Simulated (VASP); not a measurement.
Wanted: the native input for a VASP 6.6.1 run.

| Quantity | Value |
| --- | --- |
| Task | single point |
| Functional | PBE |
| Potentials or basis | VASP PAW PBE potentials, release 64 (Ni, O) |
| Cutoff | 520 eV |
| k mesh | 9 × 5 × 9 |
| Occupations | fermi-dirac, width 0.05 eV |
| Spin | collinear spin, antiferromagnetic start |
| Starting moments | [2.0, -2.0, 0.0, 0.0] μB |
| Hubbard terms | Ni d U = 6.2 eV |
| Dipole correction | no |
| Further INCAR settings | ALGO = Normal; EDIFF = 1e-06; NBANDS = 28; ISYM = 0 |

The structure of NiO lies in POSCAR:

```
NiO
1.0
    0.0000000000      2.0993200000      2.0993200000
    4.1986400000      0.0000000000      4.1986400000
    2.0993200000      2.0993200000      0.0000000000
Ni O
2 2
Direct
    0.0000000000      0.0000000000      0.0000000000
    0.0000000000      0.5000000000      0.0000000000
    0.5000000000      0.2500000000      0.5000000000
    0.5000000000      0.7500000000      0.5000000000
```

These files were run (other wordings do the same):

INCAR

```
PREC     = Accurate       # precision mode
ENCUT    = 520            # plane-wave cutoff, eV
EDIFF    = 1E-6           # SCF threshold, eV
ISMEAR   = -1             # smearing method
SIGMA    = 0.05           # smearing width, eV
LREAL    = F              # projectors in reciprocal space
LASPH    = T              # aspherical terms in the spheres
NELM     = 150            # most SCF steps
ALGO     = Normal         # electronic algorithm
ISIF     = 2              # what is computed and relaxed
LWAVE    = F              # write WAVECAR
LCHARG   = F              # write CHGCAR
ISPIN    = 2              # spin polarisation
MAGMOM   = 2 -2 0 0       # initial moments
LORBIT   = 11             # projections on sites
LMAXMIX  = 4              # l up to which the mixer works
LDAU     = T              # DFT+U
LDAUTYPE = 2            
LDAUL    = 2 -1           # shell
LDAUU    = 6.2 0          # U, eV
LDAUJ    = 0 0          
LDAUPRINT= 1            
GGA      = PE             # functional
NBANDS   = 28             # bands
ISYM     = 0
```

KPOINTS

```
Automatic mesh
0
Gamma
  9 5 9
```

Potentials or basis: VASP PAW PBE potentials, release 64 (Ni, O).

Run with:

```sh
$ cat potpaw_PBE.64/Ni/POTCAR potpaw_PBE.64/O/POTCAR > POTCAR
$ mpirun -np 1 vasp_std > vasp.out
```

Results of the run:

```
Pressure                                              : -2.0 GPa
Band gap on the k mesh                                : 3.34 eV
Net moment                                            : 0.00 μB per cell
Site moments                                          : Ni +1.75, -1.75; O +0.00 μB
Valence electrons inside the program's atomic spheres : Ni 8.98; O 5.01
```

Caveat: an odd mesh through Γ misses points on the zone boundary, where band edges can lie.

Run time: 3.9 min on 1 thread of Intel(R) Xeon(R) 6975P-C (Granite Rapids), on a shared host, peak memory 0.41 GiB.
